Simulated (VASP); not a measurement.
# BN (P6_3/mmc) in VASP: further runs

The runs below take BN through single point, relaxation of cell and atoms, with r2SCAN.

Program: VASP 6.6.1. These are calculated values, not measurements. Logs are shortened: lines on timing, memory, paths and dates and some standing lists are left out, and cuts for length are marked.

## Step 1: The cell of the first run

The structure is hexagonal, space group P6_3/mmc (No. 194). The conventional cell has a = 2.503 Å, b = 2.503 Å, c = 7.679 Å, α = 90.00°, β = 90.00°, γ = 120.00°. B (site symmetry -6m2) has 3 N at 1.45 Å within 1.9 Å. Within 1.9 Å of N (site symmetry -6m2) lie 3 B at 1.45 Å.

## Step 2: Single point, r2SCAN

The input, POSCAR:

```
BN
1.0
    2.5033927598      0.0000000000      0.0000000000
   -1.2516963799      2.1680017257      0.0000000000
    0.0000000000      0.0000000000      7.6790058051
B N
2 2
Direct
    0.3333333333      0.6666666667      0.2500000000
    0.6666666667      0.3333333333      0.7500000000
    0.3333333333      0.6666666667      0.7500000000
    0.6666666667      0.3333333333      0.2500000000
```

The input, INCAR.step1:

```
PREC = Accurate ; ENCUT = 520
ISMEAR = 0 ; SIGMA = 0.02
LREAL = F ; LASPH = T
NELM = 80 ; NBANDS = 16
GGA = PE ; ALGO = Normal
EDIFF = 1E-4 ; LWAVE = T
LCHARG = F
```

The input, INCAR.step2:

```
PREC = Accurate ; ENCUT = 520
EDIFF = 1E-6 ; ISMEAR = 0
SIGMA = 0.02 ; LREAL = F
LASPH = T ; NELM = 80
ALGO = Normal ; ISIF = 2
LWAVE = F ; LCHARG = F
METAGGA = R2SCAN ; LMIXTAU = T
NBANDS = 16 ; ISTART = 1
```

The input, KPOINTS:

```
regular mesh
0
Gamma
  12 12 4
```

Potentials or basis: VASP PAW PBE potentials, release 64 (B, N).

Run with:

```console
cat potpaw_PBE.64/B/POTCAR potpaw_PBE.64/N/POTCAR > POTCAR
cp INCAR.step1 INCAR
mpirun -np 1 vasp_std > vasp.out
cp INCAR.step2 INCAR
mpirun -np 1 vasp_std > vasp.out
```

OUTCAR:

```text
PREC = Accurate
   ENCUT = 520
   EDIFF = 1E-6
   ISMEAR = 0
   LREAL = F
   LASPH = T
   NELM = 80
   ISIF = 2
   METAGGA = R2SCAN
   ISTART = 1

 ion  position               nearest neighbor table
   1  0.333  0.667  0.250-   4 1.45   4 1.45   4 1.45
   2  0.667  0.333  0.750-   3 1.45   3 1.45   3 1.45
   3  0.333  0.667  0.750-   2 1.45   2 1.45   2 1.45
   4  0.667  0.333  0.250-   1 1.45   1 1.45   1 1.45

  LATTYP: Found a hexagonal cell.
 ALAT       =     2.5033927598
 C/A-ratio  =     3.0674394879

  Lattice vectors:

 A1 = (   2.5033927598,   0.0000000000,   0.0000000000)
 A2 = (  -1.2516963799,   2.1680017257,   0.0000000000)
 A3 = (   0.0000000000,   0.0000000000,   7.6790058051)

Analysis of symmetry for initial positions (statically):
=====================================================================
 Subroutine PRICEL returns:
 Original cell was already a primitive cell.

 Routine SETGRP: Setting up the symmetry group for a
 hexagonal supercell.

 Subroutine GETGRP returns: Found 24 space group operations
 (whereof 12 operations were pure point group operations)
 out of a pool of 24 trial point group operations.

The static configuration has the point symmetry D_3d.
 The point group associated with its full space group is D_6h.

Analysis of symmetry for dynamics (positions and initial velocities):
=====================================================================
 Subroutine PRICEL returns:
 Original cell was already a primitive cell.

 Routine SETGRP: Setting up the symmetry group for a
 hexagonal supercell.

 Subroutine GETGRP returns: Found 24 space group operations
 (whereof 12 operations were pure point group operations)
 out of a pool of 24 trial point group operations.

The dynamic configuration has the point symmetry D_3d.
 The point group associated with its full space group is D_6h.

 Subroutine INISYM returns: Found 24 space group operations
 (whereof 12 operations are pure point group operations),
 and found     1 'primitive' translations

----------------------------------------------------------------------------------------

                                     Primitive cell

  volume of cell :      41.6767

  direct lattice vectors                    reciprocal lattice vectors
[... 90 lines left out ...]
   NELM   =     80;   NELMIN=  2; NELMDL=  0     # of ELM steps
   EDIFF  = 0.1E-05   stopping-criterion for ELM
   LREAL  =      F    real-space projection
   EDIFFG = 0.1E-04   stopping-criterion for IOM
   NSW    =      0    number of steps for IOM
   IBRION =     -1    ionic relax: 0-MD 1-quasi-New 2-CG
   NFREE  =      0    steps in history (QN), initial steepest desc. (CG)
   ISIF   =      2    stress and relaxation
   ISYM   =      2    0-nonsym 1-usesym 2-fastsym
   POTIM  = 0.5000    time-step for ionic-motion
   TEBEG  =    0.0;   TEEND  =   0.0 temperature during run
   PSTRESS=    0.0 pullay stress
   NELECT =      16.0000    total number of electrons
   NUPDOWN=      -1.0000    fix difference up-down
   EMIN   =  10.00;   EMAX   =-10.00  energy-range for DOS
   EFERMI =   0.00;   METHOD = LEGACY
   ISMEAR =     0;   SIGMA  =   0.02  broadening in eV -4-tet -1-fermi 0-gaus
   EFERMI_NEDOS =   21; number of points for ismear=-14 and -15
   IALGO  =     38    algorithm
   IMIX   =      4    mixing-type and parameters
     AMIX     =   0.40;   BMIX     =  1.00
     AMIX_MAG =   1.60;   BMIX_MAG =  1.00
  volume/ion in A,a.u.               =      10.42        70.31
  Fermi-wavevector in a.u.,A,eV,Ry     =   1.189826  2.248446 19.261591  1.415687
  Thomas-Fermi vector in A             =   2.325925
   LORBIT       =      0    0 simple, 1 ext, 2 COOP (PROOUT), +10 PAW based schemes
   METAGGA = R2SCAN    functional components
   LHFCALC =     F    Hartree Fock is set to
   AEXX    =    0.0000 exact exchange contribution
   IVDW    =     0    specifies the selected vdW correction
   LEPSILON=     F    determine dielectric tensor
   LRPA    =     F    only Hartree local field effects (RPA)
 non-spin polarized calculation
 Gauss-broadening in eV      SIGMA  =   0.02
  energy-cutoff  :      520.00
  volume of cell :       41.68
 maximum number of plane-waves:      1151
 NGX is ok and might be reduce to    20

 number of electron      16.0000000 magnetization

 Free energy of the ion-electron system (eV)
  ---------------------------------------------------
  ext. energy  EPLUGINS =         0.00000000
  ---------------------------------------------------
  free energy    TOTEN  =       -38.57816266 eV

  energy without entropy =      -38.57816266  energy(sigma->0) =      -38.57816266

 E-fermi :   1.0681     XC(G=0):  -9.7515

 val. band max:        0.9300748500   @ k =   0.3333   0.3333   0.5000
 cond. band min:       5.7822333511   @ k =   0.0000   0.0000   0.0000
 fundamental gap:      4.8521585011
 Fermi energy:         1.0680583602

 k-point     1 :       0.0000    0.0000    0.0000
  band No.  band energies     occupation
      1     -17.7823      2.00000
      2     -17.6961      2.00000
      3      -4.9488      2.00000
      4      -3.9259      2.00000
      5      -0.4293      2.00000
      6      -0.4293      2.00000
[... 433 lines left out ...]
      3      -6.2386      2.00000
      4      -6.2261      2.00000
      5      -2.7726      2.00000
      6      -2.7624      2.00000
[... 8 lines left out ...]
     15      17.9270      0.00000
     16      19.8404      0.00000

 [... further k-points ...]

------------------------ aborting loop because EDIFF is reached ----------------------------------------

  FORCE on cell =-STRESS in cart. coord.  units (eV):
  Direction    XX          YY          ZZ          XY          YZ          ZX
  --------------------------------------------------------------------------------------
  -------------------------------------------------------------------------------------
  Total       -0.0994852     -0.0994852     -0.3209704      0.0000000     -0.0000000      0.0000000
  in kB       -3.8245075     -3.8245075    -12.3390563      0.0000000     -0.0000000      0.0000000
  external PRESSURE =      -6.6626904 kB  Pullay stress =       0.0000000 kB

 VOLUME and BASIS-vectors are now :
 -----------------------------------------------------------------------------
  energy-cutoff  :      520.00
  volume of cell :       41.68
      direct lattice vectors                 reciprocal lattice vectors
     2.503392760  0.000000000  0.000000000     0.399457894  0.230627123  0.000000000
    -1.251696380  2.168001726  0.000000000     0.000000000  0.461254245  0.000000000
     0.000000000  0.000000000  7.679005805     0.000000000  0.000000000  0.130225191

 POSITION                                       TOTAL-FORCE (eV/Angst)
 -----------------------------------------------------------------------------------
     -0.00000      1.44533      1.91975         0.000000      0.000000      0.000000
      1.25170      0.72267      5.75925        -0.000000     -0.000000      0.000000
     -0.00000      1.44533      5.75925         0.000000     -0.000000      0.000000
      1.25170      0.72267      1.91975        -0.000000      0.000000      0.000000
 -----------------------------------------------------------------------------------
    total drift:                               -0.000000      0.000000      0.000000

  FREE ENERGIE OF THE ION-ELECTRON SYSTEM (eV)
  ---------------------------------------------------
  free  energy   TOTEN  =       -38.5781626606 eV

  energy  without entropy=      -38.5781626606  energy(sigma->0) =      -38.57816266
```

OUTCAR.step1:

```text
PREC = Accurate
   ENCUT = 520
   ISMEAR = 0
   LREAL = F
[... 688 lines left out ...]
     -0.00000      1.44533      1.91975         0.000000      0.000000      0.000000
      1.25170      0.72267      5.75925        -0.000000     -0.000000      0.000000
     -0.00000      1.44533      5.75925         0.000000      0.000000      0.000000
      1.25170      0.72267      1.91975        -0.000000      0.000000      0.000000
 -----------------------------------------------------------------------------------
    total drift:                               -0.000000      0.000000      0.000000

  FREE ENERGIE OF THE ION-ELECTRON SYSTEM (eV)
  ---------------------------------------------------
  free  energy   TOTEN  =       -35.1993848146 eV

  energy  without entropy=      -35.1993848146  energy(sigma->0) =      -35.19938481
```

OSZICAR.step1:

```text
N       E                     dE             d eps       ncg     rms          rms(c)
DAV:   1     0.549357245434E+02    0.54936E+02   -0.77447E+03  1824   0.905E+02
DAV:   2    -0.350822059026E+02   -0.90018E+02   -0.80523E+02  2536   0.217E+02
DAV:   3    -0.389007087367E+02   -0.38185E+01   -0.38027E+01  2472   0.459E+01
DAV:   4    -0.389313264930E+02   -0.30618E-01   -0.30612E-01  2160   0.453E+00
DAV:   5    -0.389316806473E+02   -0.35415E-03   -0.35415E-03  2464   0.461E-01    0.113E+01
DAV:   6    -0.356077076718E+02    0.33240E+01   -0.55411E+00  2312   0.176E+01    0.508E+00
DAV:   7    -0.352942419377E+02    0.31347E+00   -0.59396E-01  2384   0.540E+00    0.317E+00
DAV:   8    -0.352018314619E+02    0.92410E-01   -0.28099E-01  2424   0.343E+00    0.497E-01
DAV:   9    -0.351976395126E+02    0.41919E-02   -0.17619E-02  2048   0.103E+00    0.200E-01
DAV:  10    -0.351991908211E+02   -0.15513E-02   -0.16395E-03  1976   0.311E-01    0.377E-02
DAV:  11    -0.351993693693E+02   -0.17855E-03   -0.14703E-04  2072   0.956E-02    0.286E-02
DAV:  12    -0.351993848146E+02   -0.15445E-04   -0.33003E-05  1496   0.440E-02
   1 F= -.35199385E+02 E0= -.35199385E+02  d E =-.180559E-15
```

Wall time 2.1 min (1 thread of Intel Xeon 6975P-C (Granite Rapids), shared host); peak memory 0.18 GiB.

Results:

- Free energy: -38.5782 eV
- Pressure: -0.7 GPa
- Band gap on the k mesh: 4.85 eV (least direct gap 5.39 eV)

Caveat: the PAW data sets were made with another functional, which shifts forces and pressure a little. A k mesh can miss the band edges.

## Step 3: Relaxation of cell and atoms, r2SCAN, target pressure 25 GPa, at which the enthalpy is minimised

This run uses another cell than the first one, of 7.01 Å³/atom.

The input, POSCAR:

```
BN
1.0
    2.4143237513      0.0000000000      0.0000000000
   -1.2071618756      2.0908657016      0.0000000000
    0.0000000000      0.0000000000      5.5571854809
B N
2 2
Direct
    0.3333333333      0.6666666667      0.2500000000
    0.6666666667      0.3333333333      0.7500000000
    0.3333333333      0.6666666667      0.7500000000
    0.6666666667      0.3333333333      0.2500000000
```

The input, INCAR.step1:

```
SYSTEM = BN
PREC = Accurate
ENCUT = 600
ISMEAR = 0
SIGMA = 0.02
LREAL = .FALSE.
LASPH = .TRUE.
NELM = 80
GGA = PE
ALGO = Normal
EDIFF = 1E-4
LWAVE = .TRUE.
LCHARG = .FALSE.
```

The input, INCAR.step2:

```
SYSTEM = BN
PREC = Accurate
ENCUT = 600
EDIFF = 1E-6
ISMEAR = 0
SIGMA = 0.02
LREAL = .FALSE.
LASPH = .TRUE.
NELM = 80
ALGO = Normal
ISIF = 3
LWAVE = .FALSE.
LCHARG = .FALSE.
METAGGA = R2SCAN
LMIXTAU = .TRUE.
IBRION = 2
NSW = 70
EDIFFG = -0.008
PSTRESS = 250.0
ISTART = 1
```

The input, KPOINTS:

```
Automatic mesh
0
G
  12 12 4
  0 0 0
```

Potentials or basis: VASP PAW PBE potentials, release 64 (B, N).

Run with:

```console
cat potpaw_PBE.64/B/POTCAR potpaw_PBE.64/N/POTCAR > POTCAR
cp INCAR.step1 INCAR
mpirun -np 1 vasp_std > vasp.out
cp INCAR.step2 INCAR
mpirun -np 1 vasp_std > vasp.out
```

Run time: 9.8 min. Hardware: 1 thread of Intel Xeon 6975P-C (Granite Rapids), shared host; peak memory 0.17 GiB.

Results (log left out):

| Property | Result |
| --- | --- |
| Free energy | -38.1114 eV |
| Relaxed volume | 6.93 Å³/atom |
| Relaxed cell | a = 2.464 Å, b = 2.464 Å, c = 5.273 Å, α = 90.00°, β = 90.00°, γ = 120.00° |
| Space group after relaxing (to 0.1 Å) | P6_3/mmc (No. 194) |
| Energy change on relaxing (the run minimises the enthalpy) | -23.4 meV/atom |
| Ionic steps | 10 |
| Pressure after relaxing | 25.0 GPa |
| Band gap on the k mesh | 4.58 eV (least direct gap 5.07 eV) |

Stress tensor (GPa, compression positive):
```
25.01  0.00  0.00
 0.00 25.01  0.00
 0.00  0.00 24.91
```

The path:
```
step  energy change (eV)  largest force (eV/Å)  pressure (GPa)  volume (Å³)
   1              0.0000                0.0000           42.80        28.05
   2             -0.1377                0.0000          -15.17        31.27
   3             -0.2671                0.0000           20.55        29.07
   4             -0.2605                0.0000           21.42        29.03
   5             -0.2085                0.0000           22.59        28.56
   6             -0.1154                0.0000           24.63        27.87
   7             -0.0881                0.0000           25.23        27.69
   8             -0.0923                0.0000           25.13        27.71
   9             -0.0965                0.0000           24.52        27.74
  10             -0.0934                0.0000           24.98        27.72
```

Final structure:
```
B N
1.0
     2.46383    0.00000    0.00000
    -1.23192    2.13374    0.00000
     0.00000    0.00000    5.27294
B N
2 2
Cartesian
  0.0000 1.4225 1.3182
  1.2319 0.7112 3.9547
  0.0000 1.4225 3.9547
  1.2319 0.7112 1.3182
```

Levels at points of the mesh, in eV from the valence-band top:
```csv
k point,band 5,band 6,band 7,band 8,band 9,band 10,band 11,band 12
"(0.00, 0.00, 0.00)",-1.75,-1.75,-1.46,-1.46,8.06,12.04,12.04,12.70
"(0.50, 0.00, 0.00)",-4.90,-4.46,-3.00,-0.39,4.82,7.94,10.29,11.01
"(0.00, 0.00, 0.50)",-1.61,-1.61,-1.61,-1.61,11.73,11.73,12.35,12.35
"(0.50, 0.00, 0.50)",-4.68,-4.68,-1.31,-1.31,5.19,5.19,10.93,10.93
```

Caveat: the cell is relaxed towards a set pressure, so the run minimises the enthalpy, not the energy; the PAW data sets were made with another functional, which shifts forces and pressure a little. A k mesh can miss the band edges.

## Step 4: Relaxation of cell and atoms, r2SCAN, target pressure 90 GPa, at which the enthalpy is minimised

This run uses another cell than the first one, of 5.71 Å³/atom.

The input, POSCAR:

```
BN
1.0
    2.3724244468      0.0000000000      0.0000000000
   -1.1862122234      2.0545798394      0.0000000000
    0.0000000000      0.0000000000      4.6876110734
B N
2 2
Direct
    0.3333333333      0.6666666667      0.2500000000
    0.6666666667      0.3333333333      0.7500000000
    0.3333333333      0.6666666667      0.7500000000
    0.6666666667      0.3333333333      0.2500000000
```

The input, INCAR.step1:

```
ALGO = Normal
EDIFF = 1E-4
ENCUT = 600
GGA = PE
ISMEAR = 0
LASPH = True
LCHARG = False
LREAL = False
LWAVE = True
NELM = 80
PREC = Accurate
SIGMA = 0.02
```

The input, INCAR.step2:

```
ALGO = Normal
EDIFF = 1E-6
EDIFFG = -0.008
ENCUT = 600
IBRION = 2
ISIF = 3
ISMEAR = 0
ISTART = 1
LASPH = True
LCHARG = False
LMIXTAU = True
LREAL = False
LWAVE = False
METAGGA = R2SCAN
NELM = 80
NSW = 70
PREC = Accurate
PSTRESS = 900.0
SIGMA = 0.02
```

The input, KPOINTS:

```
k-points
0
Gamma
  12 12 6
```

Run with:

```console
cat potpaw_PBE.64/B/POTCAR potpaw_PBE.64/N/POTCAR > POTCAR
cp INCAR.step1 INCAR
mpirun -np 1 vasp_std > vasp.out
cp INCAR.step2 INCAR
mpirun -np 1 vasp_std > vasp.out
```

Run time: 9.5 min. Hardware: 1 thread of Intel Xeon 6975P-C (Granite Rapids), shared host; peak memory 0.15 GiB.

It converged, with:

| Item | Value |
| --- | --- |
| Free energy | -36.2817 eV |
| Relaxed volume | 5.52 Å³/atom |
| Relaxed cell | a = 2.408 Å, b = 2.408 Å, c = 4.393 Å, α = 90.00°, β = 90.00°, γ = 120.00° |
| Space group after relaxing (to 0.1 Å) | P6_3/mmc (No. 194) |
| Energy change on relaxing (the run minimises the enthalpy) | +72.7 meV/atom |
| Ionic steps | 10 |
| Pressure after relaxing | 90.0 GPa |
| Band gap on the k mesh | 4.28 eV (least direct gap 5.58 eV) |

Stress tensor (GPa, compression positive):
```
90.10  0.00  0.00
 0.00 90.10  0.00
 0.00  0.00 89.95
```

Step by step:
```csv
step,energy change (eV),largest force (eV/Å),pressure (GPa),volume (Å³)
1,0.0000,0.0000,96.00,22.85
2,-0.3601,0.0000,53.83,23.52
3,-0.2615,0.0000,74.56,23.17
4,0.3996,0.0000,92.46,21.87
5,0.2883,0.0000,89.45,22.07
6,0.2759,0.0000,89.12,22.09
7,0.2947,0.0000,91.18,22.05
8,0.2817,0.0000,89.77,22.08
9,0.2816,0.0000,89.76,22.08
10,0.2908,0.0000,90.05,22.06
```

Final structure:
```cif
data_structure
_symmetry_space_group_name_H-M 'P 1'
_symmetry_Int_Tables_number 1
_cell_length_a 2.4081
_cell_length_b 2.4081
_cell_length_c 4.3930
_cell_angle_alpha 90.000
_cell_angle_beta 90.000
_cell_angle_gamma 120.000
_cell_volume 22.06
loop_
_atom_site_label
_atom_site_type_symbol
_atom_site_fract_x
_atom_site_fract_y
_atom_site_fract_z
_atom_site_occupancy
B1 B 0.33333 0.66667 0.25000 1
B2 B 0.66667 0.33333 0.75000 1
N1 N 0.33333 0.66667 0.75000 1
N2 N 0.66667 0.33333 0.25000 1
```

Levels at points of the mesh, in eV from the valence-band top:
```tsv
k point	band 5	band 6	band 7	band 8	band 9	band 10	band 11	band 12
(0.00, 0.00, 0.00)	-3.13	-2.14	-2.14	-0.86	10.87	10.87	11.29	12.65
(0.50, 0.00, 0.00)	-6.63	-5.80	-5.24	-2.00	5.95	8.89	10.20	12.12
(0.00, 0.00, 0.50)	-2.65	-2.65	-2.65	-2.65	11.64	11.64	11.64	11.64
(0.50, 0.00, 0.50)	-5.98	-5.98	-2.13	-2.13	4.90	4.90	10.54	10.54
```

Caveat: the cell is relaxed towards a set pressure, so the run minimises the enthalpy, not the energy; the PAW data sets were made with another functional, which shifts forces and pressure a little.

(Part 1 of 2 ends here.)
